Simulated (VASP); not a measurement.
# YN (Fm-3m) in VASP: single point with PBE

Aim: the single point of YN with PBE.

All numbers are computed with VASP 6.6.1; they aren't measurements. Logs are shortened: lines on timing, memory, paths and dates and some standing lists are left out, and cuts for length are marked.

**1. The cell of the first run**

It takes space group Fm-3m (No. 225, cubic). The conventional cell has a = 5.064 Å, b = 5.064 Å, c = 5.064 Å, α = 90.00°, β = 90.00°, γ = 90.00°. Within 3.3 Å of Y (site symmetry m-3m) lie 6 N at 2.53 Å. N (site symmetry m-3m) has 6 Y at 2.53 Å within 3.3 Å.

**2. Single point, PBE (16.23 Å³/atom)**

INCAR

```
SYSTEM = YN
  ALGO = Normal
  EDIFF = 1E-6
  ENCUT = 600
  GGA = PE
  GGA_COMPAT = .FALSE.
  ISIF = 2
  ISMEAR = 0
  LASPH = .TRUE.
  LCHARG = .TRUE.
  LELF = .TRUE.
  LREAL = .FALSE.
  LVHAR = .TRUE.
  LWAVE = .FALSE.
  NBANDS = 15
  NELM = 120
  PREC = Accurate
  SIGMA = 0.01
```

KPOINTS

```
k-points
0
G
  12 12 12
  0 0 0
```

POSCAR

```
YN
1.0
    0.0000000000      2.5321124516      2.5321124516
    2.5321124516      0.0000000000      2.5321124516
    2.5321124516      2.5321124516      0.0000000000
Y N
1 1
Direct
    0.0000000000      0.0000000000      0.0000000000
    0.5000000000      0.5000000000      0.5000000000
```

Potentials or basis: VASP PAW PBE potentials, release 64 (Y_sv, N).

The run is started by

```bash
cat potpaw_PBE.64/Y_sv/POTCAR potpaw_PBE.64/N/POTCAR > POTCAR
mpirun -np 1 vasp_std > vasp.out
```

OUTCAR:

```text
SYSTEM = YN
   EDIFF = 1E-6
   ENCUT = 600
   GGA = PE
   ISIF = 2
   ISMEAR = 0
   LASPH = .TRUE.
   LREAL = .FALSE.
   NELM = 120
   PREC = Accurate

 ion  position               nearest neighbor table
   1  0.000  0.000  0.000-   2 2.53   2 2.53   2 2.53   2 2.53   2 2.53   2 2.53
   2  0.500  0.500  0.500-   1 2.53   1 2.53   1 2.53   1 2.53   1 2.53   1 2.53

  LATTYP: Found a face centered cubic cell.
 ALAT       =     5.0642249032

  Lattice vectors:

 A1 = (   0.0000000000,   2.5321124516,   2.5321124516)
 A2 = (   2.5321124516,   0.0000000000,   2.5321124516)
 A3 = (   2.5321124516,   2.5321124516,   0.0000000000)

Analysis of symmetry for initial positions (statically):
=====================================================================
 Subroutine PRICEL returns:
 Original cell was already a primitive cell.

 Routine SETGRP: Setting up the symmetry group for a
 face centered cubic supercell.

 Subroutine GETGRP returns: Found 48 space group operations
 (whereof 48 operations were pure point group operations)
 out of a pool of 48 trial point group operations.

The static configuration has the point symmetry O_h .

Analysis of symmetry for dynamics (positions and initial velocities):
=====================================================================
 Subroutine PRICEL returns:
 Original cell was already a primitive cell.

 Routine SETGRP: Setting up the symmetry group for a
 face centered cubic supercell.

 Subroutine GETGRP returns: Found 48 space group operations
 (whereof 48 operations were pure point group operations)
 out of a pool of 48 trial point group operations.

The dynamic configuration has the point symmetry O_h .

 Subroutine INISYM returns: Found 48 space group operations
 (whereof 48 operations are pure point group operations),
 and found     1 'primitive' translations

----------------------------------------------------------------------------------------

                                     Primitive cell

  volume of cell :      32.4698

  direct lattice vectors                    reciprocal lattice vectors
     0.000000000  2.532112452  2.532112452    -0.197463584  0.197463584  0.197463584
     2.532112452  0.000000000  2.532112452     0.197463584 -0.197463584  0.197463584
     2.532112452  2.532112452  0.000000000     0.197463584  0.197463584 -0.197463584

  length of vectors
     3.580947771  3.580947771  3.580947771     0.342016960  0.342016960  0.342016960

  position of ions in fractional coordinates (direct lattice)
     0.000000000  0.000000000  0.000000000
     0.500000000  0.500000000  0.500000000

  ion indices of the primitive-cell ions
[... 89 lines left out ...]
   EFERMI =   0.00;   METHOD = LEGACY
   ISMEAR =     0;   SIGMA  =   0.01  broadening in eV -4-tet -1-fermi 0-gaus
   EFERMI_NEDOS =   21; number of points for ismear=-14 and -15
   IALGO  =     38    algorithm
   IMIX   =      4    mixing-type and parameters
     AMIX     =   0.40;   BMIX     =  1.00
     AMIX_MAG =   1.60;   BMIX_MAG =  1.00
  volume/ion in A,a.u.               =      16.23       109.56
  Fermi-wavevector in a.u.,A,eV,Ry     =   1.293069  2.443547 22.749329  1.672028
  Thomas-Fermi vector in A             =   2.424738
   LORBIT       =      0    0 simple, 1 ext, 2 COOP (PROOUT), +10 PAW based schemes
   GGA     = PE    functional components
   LHFCALC =     F    Hartree Fock is set to
   AEXX    =    0.0000 exact exchange contribution
   IVDW    =     0    specifies the selected vdW correction
   LEPSILON=     F    determine dielectric tensor
   LRPA    =     F    only Hartree local field effects (RPA)
 non-spin polarized calculation
 Gauss-broadening in eV      SIGMA  =   0.01
  energy-cutoff  :      600.00
  volume of cell :       32.47
 maximum number of plane-waves:      1106
 NGX is ok and might be reduce to    30

 number of electron      16.0000000 magnetization

 Free energy of the ion-electron system (eV)
  ---------------------------------------------------
  ext. energy  EPLUGINS =         0.00000000
  ---------------------------------------------------
  free energy    TOTEN  =       -18.10528694 eV

  energy without entropy =      -18.10528694  energy(sigma->0) =      -18.10528694

 E-fermi :   3.6534     XC(G=0): -10.7463

 val. band max:        3.5413844346   @ k =   0.0000   0.0000   0.0000
 cond. band min:       3.8888968424   @ k =   0.5000   0.5000   0.0000
 fundamental gap:      0.3475124078
 Fermi energy:         3.6534371541

 k-point     1 :       0.0000    0.0000    0.0000
  band No.  band energies     occupation
      1     -37.7616      2.00000
      2     -17.4737      2.00000
      3     -17.4737      2.00000
      4     -17.4737      2.00000
      5      -9.0985      2.00000
      6       3.5414      2.00000
      7       3.5414      2.00000
      8       3.5414      2.00000
      9       6.5078      0.00000
     10       6.5078      0.00000
     11       6.5078      0.00000
     12       6.7804      0.00000
     13       8.2359      0.00000
     14       8.2359      0.00000
[... 401 lines left out ...]
      2     -18.1439      2.00000
      3     -17.6603      2.00000
      4     -17.5606      2.00000
      5      -7.9259      2.00000
      6       0.2366      2.00000
      7       1.7222      2.00000
      8       1.7471      2.00000
      9       8.0184      0.00000
     10       8.4287      0.00000
     11       9.1941      0.00000
     12      10.6735      0.00000
     13      12.4701      0.00000
     14      12.7957      0.00000
     15      15.0375      0.00000

 [... further k-points ...]

------------------------ aborting loop because EDIFF is reached ----------------------------------------

  FORCE on cell =-STRESS in cart. coord.  units (eV):
  Direction    XX          YY          ZZ          XY          YZ          ZX
  --------------------------------------------------------------------------------------
  -------------------------------------------------------------------------------------
  Total       -2.5490643     -2.5490643     -2.5490643      0.0000000     -0.0000000     -0.0000000
  in kB     -125.7802355   -125.7802355   -125.7802355      0.0000000     -0.0000000     -0.0000000
  external PRESSURE =    -125.7802355 kB  Pullay stress =       0.0000000 kB

 VOLUME and BASIS-vectors are now :
 -----------------------------------------------------------------------------
  energy-cutoff  :      600.00
  volume of cell :       32.47
      direct lattice vectors                 reciprocal lattice vectors
     0.000000000  2.532112452  2.532112452    -0.197463584  0.197463584  0.197463584
     2.532112452  0.000000000  2.532112452     0.197463584 -0.197463584  0.197463584
     2.532112452  2.532112452  0.000000000     0.197463584  0.197463584 -0.197463584

 POSITION                                       TOTAL-FORCE (eV/Angst)
 -----------------------------------------------------------------------------------
      0.00000      0.00000      0.00000        -0.000000      0.000000     -0.000000
      2.53211      2.53211      2.53211         0.000000      0.000000      0.000000
 -----------------------------------------------------------------------------------
    total drift:                                0.000000      0.000000      0.000000

  FREE ENERGIE OF THE ION-ELECTRON SYSTEM (eV)
  ---------------------------------------------------
  free  energy   TOTEN  =       -18.1052869449 eV

  energy  without entropy=      -18.1052869449  energy(sigma->0) =      -18.10528694
```

OSZICAR:

```text
N       E                     dE             d eps       ncg     rms          rms(c)
DAV:   1     0.568304886857E+02    0.56830E+02   -0.91289E+03  2160   0.119E+03
DAV:   2    -0.182686093595E+02   -0.75099E+02   -0.68044E+02  2908   0.243E+02
DAV:   3    -0.218013260653E+02   -0.35327E+01   -0.35055E+01  2841   0.450E+01
DAV:   4    -0.218702089396E+02   -0.68883E-01   -0.68867E-01  2541   0.603E+00
DAV:   5    -0.218713010836E+02   -0.10921E-02   -0.10921E-02  2665   0.670E-01    0.251E+01
DAV:   6    -0.184698018010E+02    0.34015E+01   -0.95540E+00  2475   0.244E+01    0.284E+01
DAV:   7    -0.181501287343E+02    0.31967E+00   -0.64062E-01  2657   0.684E+00    0.208E+01
DAV:   8    -0.181588425643E+02   -0.87138E-02   -0.40398E-01  2977   0.561E+00    0.109E+01
DAV:   9    -0.181049320664E+02    0.53910E-01   -0.81954E-02  2722   0.280E+00    0.191E+00
DAV:  10    -0.181052718620E+02   -0.33980E-03   -0.74012E-03  2426   0.776E-01    0.545E-01
DAV:  11    -0.181053111245E+02   -0.39263E-04   -0.59732E-04  2983   0.213E-01    0.360E-01
DAV:  12    -0.181052862769E+02    0.24848E-04   -0.60839E-05  2566   0.702E-02    0.640E-02
DAV:  13    -0.181052869449E+02   -0.66793E-06   -0.41134E-06  2545   0.189E-02
   1 F= -.18105287E+02 E0= -.18105287E+02  d E =-.289377E-59
```

stdout:

```text
POSCAR found type information on POSCAR Y N
 POSCAR found :  2 types and       2 ions
 scaLAPACK will be used
 LDA part: xc-table for (Slater+PW92), standard interpolation
 POSCAR, INCAR and KPOINTS ok, starting setup
 FFT: planning ... GRIDC
 FFT: planning ... GRID_SOFT
 FFT: planning ... GRID
 WAVECAR not read
 entering main loop
```

Wall time 22 s (1 thread of Intel Xeon 6975P-C (Granite Rapids), shared host); peak memory 0.22 GiB.

What came out:

```
Free energy            : -18.1053 eV
Pressure               : -12.6 GPa
Band gap on the k mesh : 0.35 eV (least direct gap 0.80 eV)
```

Levels at points of the mesh, in eV from the valence-band top:
| k point | band 5 | band 6 | band 7 | band 8 | band 9 | band 10 | band 11 | band 12 |
| --- | --- | --- | --- | --- | --- | --- | --- | --- |
| (0.00, 0.00, 0.00) | -12.64 | 0.00 | 0.00 | 0.00 | 2.97 | 2.97 | 2.97 | 3.24 |
| (0.50, 0.00, 0.00) | -11.28 | -3.78 | -1.98 | -1.98 | 5.17 | 5.76 | 5.76 | 6.08 |
| (0.50, 0.50, 0.00) | -12.18 | -1.65 | -0.45 | -0.45 | 0.35 | 6.19 | 6.20 | 7.07 |

Caveat: the cell stands under tension; semilocal functionals underestimate gaps, and a narrow one can read as zero.
